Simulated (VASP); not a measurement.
# C (Im-3m) in VASP: density of states with PBE

Aim: the density of states of C with PBE.

All numbers are computed with VASP 6.6.1; they aren't measurements. Logs are shortened: lines on timing, memory, paths and dates and some standing lists are left out, and cuts for length are marked.

## (1) The cell of the first run

The structure is cubic, space group Im-3m (No. 229). The conventional cell has a = 2.368 Å, b = 2.368 Å, c = 2.368 Å, α = 90.00°, β = 90.00°, γ = 90.00°. Within 2.7 Å of C (site symmetry m-3m) lie 14 C at 2.05 to 2.37 Å.

## (2) Density of states, PBE

The input, POSCAR:

```
C
1.0
   -1.1840853010      1.1840853010      1.1840853010
    1.1840853010     -1.1840853010      1.1840853010
    1.1840853010      1.1840853010     -1.1840853010
C
1
Direct
    0.0000000000      0.0000000000      0.0000000000
```

The input, INCAR.step1:

```
PREC = Accurate ; ENCUT = 520
EDIFF = 1E-7 ; ISMEAR = -1
SIGMA = 0.03 ; LREAL = False
LASPH = True ; NELM = 60
ALGO = Normal ; ISIF = 2
LWAVE = False ; LCHARG = True
GGA = PE ; NBANDS = 8
```

The input, KPOINTS.step1:

```
regular mesh
0
Gamma
  16 16 16
```

The input, INCAR.step2:

```
PREC = Accurate ; ENCUT = 520
EDIFF = 1E-7 ; ISMEAR = -5
SIGMA = 0.03 ; LREAL = False
LASPH = True ; NELM = 60
ALGO = Normal ; ISIF = 2
LWAVE = False ; LCHARG = False
GGA = PE ; LORBIT = 11
NBANDS = 8 ; NEDOS = 1001
ICHARG = 11
```

The input, KPOINTS.step2:

```
regular mesh
0
Gamma
  24 24 24
```

Potentials or basis: VASP PAW PBE potentials, release 64 (C).

Run with:

```sh
$ cat potpaw_PBE.64/C/POTCAR > POTCAR
$ cp INCAR.step1 INCAR
$ cp KPOINTS.step1 KPOINTS
$ mpirun -np 1 vasp_std > vasp.out
$ cp INCAR.step2 INCAR
$ cp KPOINTS.step2 KPOINTS
$ mpirun -np 1 vasp_std > vasp.out
```

OUTCAR:

```text
PREC = Accurate
   ENCUT = 520
   EDIFF = 1E-7
   ISMEAR = -5
   LREAL = False
   LASPH = True
   NELM = 60
   ISIF = 2
   GGA = PE
   LORBIT = 11
   ICHARG = 11

 ion  position               nearest neighbor table
   1  0.000  0.000  0.000-

  LATTYP: Found a body centered cubic cell.
 ALAT       =     2.3681706020

  Lattice vectors:

 A1 = (  -1.1840853010,   1.1840853010,   1.1840853010)
 A2 = (   1.1840853010,  -1.1840853010,   1.1840853010)
 A3 = (   1.1840853010,   1.1840853010,  -1.1840853010)

Analysis of symmetry for initial positions (statically):
=====================================================================
 Subroutine PRICEL returns:
 Original cell was already a primitive cell.

 Routine SETGRP: Setting up the symmetry group for a
 body centered cubic supercell.

 Subroutine GETGRP returns: Found 48 space group operations
 (whereof 48 operations were pure point group operations)
 out of a pool of 48 trial point group operations.

The static configuration has the point symmetry O_h .

Analysis of symmetry for dynamics (positions and initial velocities):
=====================================================================
 Subroutine PRICEL returns:
 Original cell was already a primitive cell.

 Routine SETGRP: Setting up the symmetry group for a
 body centered cubic supercell.

 Subroutine GETGRP returns: Found 48 space group operations
 (whereof 48 operations were pure point group operations)
 out of a pool of 48 trial point group operations.

The dynamic configuration has the point symmetry O_h .

 Subroutine INISYM returns: Found 48 space group operations
 (whereof 48 operations are pure point group operations),
 and found     1 'primitive' translations

----------------------------------------------------------------------------------------

                                     Primitive cell

  volume of cell :       6.6406

  direct lattice vectors                    reciprocal lattice vectors
    -1.184085301  1.184085301  1.184085301     0.000000000  0.422266875  0.422266875
     1.184085301 -1.184085301  1.184085301     0.422266875  0.000000000  0.422266875
     1.184085301  1.184085301 -1.184085301     0.422266875  0.422266875  0.000000000

  length of vectors
     2.050895902  2.050895902  2.050895902     0.597175542  0.597175542  0.597175542

  position of ions in fractional coordinates (direct lattice)
     0.000000000  0.000000000  0.000000000

  ion indices of the primitive-cell ions
   primitive index   ion index
                 1           1

----------------------------------------------------------------------------------------

 KPOINTS: regular mesh

Automatic generation of k-mesh.
 Grid dimensions read from file:
 generate k-points for:   24   24   24

 Generating k-lattice:

  Cartesian coordinates                     Fractional coordinates (reciprocal lattice)
     0.000000000  0.017594453  0.017594453     0.041666667  0.000000000  0.000000000
     0.017594453  0.000000000  0.017594453     0.000000000  0.041666667  0.000000000
     0.017594453  0.017594453  0.000000000     0.000000000  0.000000000  0.041666667

  Length of vectors
     0.024882314  0.024882314  0.024882314

  Shift w.r.t. Gamma in fractional coordinates (k-lattice)
     0.000000000  0.000000000  0.000000000

 TETIRR: Found  16469 inequivalent tetrahedra from    82944

 Subroutine IBZKPT returns following result:
 ===========================================

 Found    413 irreducible k-points:

 Following reciprocal coordinates:
            Coordinates               Weight
  0.000000  0.000000  0.000000      1.000000
  0.041667  0.000000  0.000000     12.000000
  0.083333  0.000000  0.000000     12.000000
  0.125000  0.000000  0.000000     12.000000
  0.166667  0.000000  0.000000     12.000000
  0.208333  0.000000  0.000000     12.000000
[... 16 lines left out ...]
  0.416667  0.041667  0.000000     48.000000
  0.458333  0.041667  0.000000     48.000000
 [... further k-points ...]
   k-points           NKPTS =    413   k-points in BZ     NKDIM =    413   number of bands    NBANDS=      8
   number of dos      NEDOS =   1001   number of ions     NIONS =      1
   total plane-waves  NPLWV =   4096
   dimension x,y,z NGX =    16 NGY =   16 NGZ =   16
   dimension x,y,z NGXF=    32 NGYF=   32 NGZF=   32
   ions per type =               1
   NGX,Y,Z   is equivalent  to a cutoff of  12.97, 12.97, 12.97 a.u.
   NGXF,Y,Z  is equivalent  to a cutoff of  25.94, 25.94, 25.94 a.u.
 SYSTEM =  unknown system
   PREC   = accura    normal or accurate (medium, high low for compatibility)
   ISTART =      0    job   : 0-new  1-cont  2-samecut
   ICHARG =     11    charge: 1-file 2-atom 10-const
   ISPIN  =      1    spin polarized calculation?
   LNONCOLLINEAR =      F non collinear calculations
   LSORBIT =      F    spin-orbit coupling
   LASPH  =      T    aspherical Exc in radial PAW
   ENCUT  =  520.0 eV  38.22 Ry    6.18 a.u.   3.81  3.81  3.81*2*pi/ulx,y,z
   NELM   =     60;   NELMIN=  2; NELMDL=  0     # of ELM steps
   EDIFF  = 0.1E-06   stopping-criterion for ELM
   LREAL  =      F    real-space projection
   EDIFFG = 0.1E-05   stopping-criterion for IOM
   NSW    =      0    number of steps for IOM
   IBRION =     -1    ionic relax: 0-MD 1-quasi-New 2-CG
   NFREE  =      0    steps in history (QN), initial steepest desc. (CG)
   ISIF   =      2    stress and relaxation
   ISYM   =      2    0-nonsym 1-usesym 2-fastsym
   POTIM  = 0.5000    time-step for ionic-motion
   TEBEG  =    0.0;   TEEND  =   0.0 temperature during run
   PSTRESS=    0.0 pullay stress
   NELECT =       4.0000    total number of electrons
   NUPDOWN=      -1.0000    fix difference up-down
   EMIN   =  10.00;   EMAX   =-10.00  energy-range for DOS
   EFERMI =   0.00;   METHOD = LEGACY
   ISMEAR =    -5;   SIGMA  =   0.03  broadening in eV -4-tet -1-fermi 0-gaus
   EFERMI_NEDOS =   21; number of points for ismear=-14 and -15
   IALGO  =     38    algorithm
   IMIX   =      4    mixing-type and parameters
     AMIX     =   0.40;   BMIX     =  1.00
     AMIX_MAG =   1.60;   BMIX_MAG =  1.00
  volume/ion in A,a.u.               =       6.64        44.81
  Fermi-wavevector in a.u.,A,eV,Ry     =   1.382585  2.612707 26.008098  1.911541
  Thomas-Fermi vector in A             =   2.507263
   LORBIT       =     11    0 simple, 1 ext, 2 COOP (PROOUT), +10 PAW based schemes
   GGA     = PE    functional components
   LHFCALC =     F    Hartree Fock is set to
   AEXX    =    0.0000 exact exchange contribution
   IVDW    =     0    specifies the selected vdW correction
   LEPSILON=     F    determine dielectric tensor
   LRPA    =     F    only Hartree local field effects (RPA)
 non-spin polarized calculation
 Fermi weights with tetrahedron method with Bloechl corrections
  energy-cutoff  :      520.00
  volume of cell :        6.64
 maximum number of plane-waves:       188

 number of electron       4.0000000 magnetization

 Free energy of the ion-electron system (eV)
  ---------------------------------------------------
  ext. energy  EPLUGINS =         0.00000000
  ---------------------------------------------------
  free energy    TOTEN  =        -4.87396930 eV

  energy without entropy =       -4.87396930  energy(sigma->0) =       -4.87396930

 E-fermi :   8.5632     XC(G=0): -13.1556

 val. band max:        8.5247626922   @ k =  -0.4167  -0.4583   0.1250
 cond. band min:       8.4140599258   @ k =  -0.3333   0.4167   0.2500
 fundamental gap:     -0.1107027663
 Fermi energy:         8.5631868498

 k-point     1 :       0.0000    0.0000    0.0000
  band No.  band energies     occupation
      1     -11.1095      2.00000
      2      17.7108      0.00000
      3      17.7108      0.00000
      4      17.7108      0.00000
      5      41.9130      0.00000
      6      41.9130      0.00000
      7      41.9130      0.00000
      8      44.2229      0.00000

 k-point     2 :       0.0417    0.0000    0.0000
  band No.  band energies     occupation
      1     -11.0314      2.00000
      2      17.5191      0.00000
      3      17.6000      0.00000
      4      17.6886      0.00000
      5      41.3053      0.00000
      6      41.3398      0.00000
      7      42.1902      0.00000
      8      44.2283      0.00000

 k-point     3 :       0.0833    0.0000    0.0000
  band No.  band energies     occupation
      1     -10.7973      2.00000
      2      16.9458      0.00000
      3      17.2850      0.00000
      4      17.6221      0.00000
      5      39.5615      0.00000
      6      39.9930      0.00000
      7      43.0030      0.00000
      8      44.2256      0.00000

 k-point     4 :       0.1250    0.0000    0.0000
  band No.  band energies     occupation
      1     -10.4074      2.00000
      2      16.0066      0.00000
      3      16.8127      0.00000
      4      17.5160      0.00000
      5      37.4776      0.00000
      6      38.5270      0.00000
      7      43.8149      0.00000
      8      44.1921      0.00000

 k-point     5 :       0.1667    0.0000    0.0000
  band No.  band energies     occupation
      1      -9.8625      2.00000
      2      14.7301      0.00000
      3      16.2417      0.00000
      4      17.3754      0.00000
      5      35.6223      0.00000
      6      37.1116      0.00000
      7      43.3215      0.00000
      8      44.1688      0.00000

 k-point     6 :       0.2083    0.0000    0.0000
  band No.  band energies     occupation
      1      -9.1635      2.00000
      2      13.1675      0.00000
      3      15.6277      0.00000
      4      17.2071      0.00000
      5      34.1033      0.00000
      6      35.8182      0.00000
      7      43.0999      0.00000
      8      44.1405      0.00000

 k-point     7 :       0.2500    0.0000    0.0000
  band No.  band energies     occupation
      1      -8.3119      2.00000
      2      11.3895     -0.00008
      3      15.0216      0.00000
      4      17.0254      0.00000
      5      32.9150      0.00000
      6      34.6762      0.00000
      7      43.1439      0.00000
      8      44.1091      0.00000
[... 133 lines left out ...]
 k-point    20 :       0.2917    0.0417    0.0000
  band No.  band energies     occupation
      1      -6.6951      2.00000
      2       8.5190      1.03681
      3      14.0519      0.00000
      4      16.5942      0.00000
      5      31.7581      0.00000
      6      33.3738      0.00000
      7      43.1555      0.00000
      8      44.4740      0.00000

 k-point    21 :       0.3333    0.0417    0.0000
  band No.  band energies     occupation
      1      -5.4725      2.00000
      2       6.5290      2.03364
      3      13.5949      0.00000
      4      16.4194      0.00000
      5      31.2209      0.00000
      6      32.7026      0.00000
      7      43.4268      0.00000
      8      44.7040      0.00000

 k-point    22 :       0.3750    0.0417    0.0000
  band No.  band energies     occupation
      1      -4.1082      2.00000
      2       4.5499      2.00000
      3      13.2408      0.00000
      4      16.2759      0.00000
      5      30.8518      0.00000
      6      32.1968      0.00000
      7      43.6129      0.00000
      8      45.1166      0.00000

 k-point    23 :       0.4167    0.0417    0.0000
  band No.  band energies     occupation
      1      -2.6086      2.00000
      2       2.6228      2.00000
      3      12.9994      0.00000
      4      16.1741      0.00000
      5      30.6212      0.00000
      6      31.8588      0.00000
      7      43.6961      0.00000
      8      45.6029      0.00000

 k-point    24 :       0.4583    0.0417    0.0000
  band No.  band energies     occupation
      1      -0.9868      2.00000
      2       0.7821      2.00000
      3      12.8772      0.00000
      4      16.1213      0.00000
      5      30.5104      0.00000
      6      31.6896      0.00000
      7      43.7277      0.00000
      8      45.9414      0.00000

 [... further k-points ...]

------------------------ aborting loop because EDIFF is reached ----------------------------------------

  FORCE on cell =-STRESS in cart. coord.  units (eV):
  Direction    XX          YY          ZZ          XY          YZ          ZX
  --------------------------------------------------------------------------------------
  -------------------------------------------------------------------------------------
  Total        0.0777109      0.0777109      0.0777109     -0.0000000      0.0000000      0.0000000
  in kB       18.7492443     18.7492443     18.7492443     -0.0000000      0.0000000      0.0000000
  external PRESSURE =      18.7492443 kB  Pullay stress =       0.0000000 kB

 VOLUME and BASIS-vectors are now :
 -----------------------------------------------------------------------------
  energy-cutoff  :      520.00
  volume of cell :        6.64
      direct lattice vectors                 reciprocal lattice vectors
    -1.184085301  1.184085301  1.184085301     0.000000000  0.422266875  0.422266875
     1.184085301 -1.184085301  1.184085301     0.422266875  0.000000000  0.422266875
     1.184085301  1.184085301 -1.184085301     0.422266875  0.422266875  0.000000000

 POSITION                                       TOTAL-FORCE (eV/Angst)
 -----------------------------------------------------------------------------------
      0.00000      0.00000      0.00000        -0.000000      0.000000     -0.000000
 -----------------------------------------------------------------------------------
    total drift:                                0.000000      0.000000      0.000000

  FREE ENERGIE OF THE ION-ELECTRON SYSTEM (eV)
  ---------------------------------------------------
  free  energy   TOTEN  =        -4.8739692972 eV

  energy  without entropy=       -4.8739692972  energy(sigma->0) =       -4.87396930

 total charge

# of ion       s       p       d       tot
------------------------------------------
    1        1.007   1.099   0.000   2.106
```

It took 25 s on 1 thread of AMD EPYC 7R13, shared host; peak memory 0.11 GiB.

Results:

| Quantity | Value |
| --- | --- |
| Valence electrons inside the program's atomic spheres | C 2.11 |

Caveat: tetrahedron occupations give inexact forces and stress in metals.
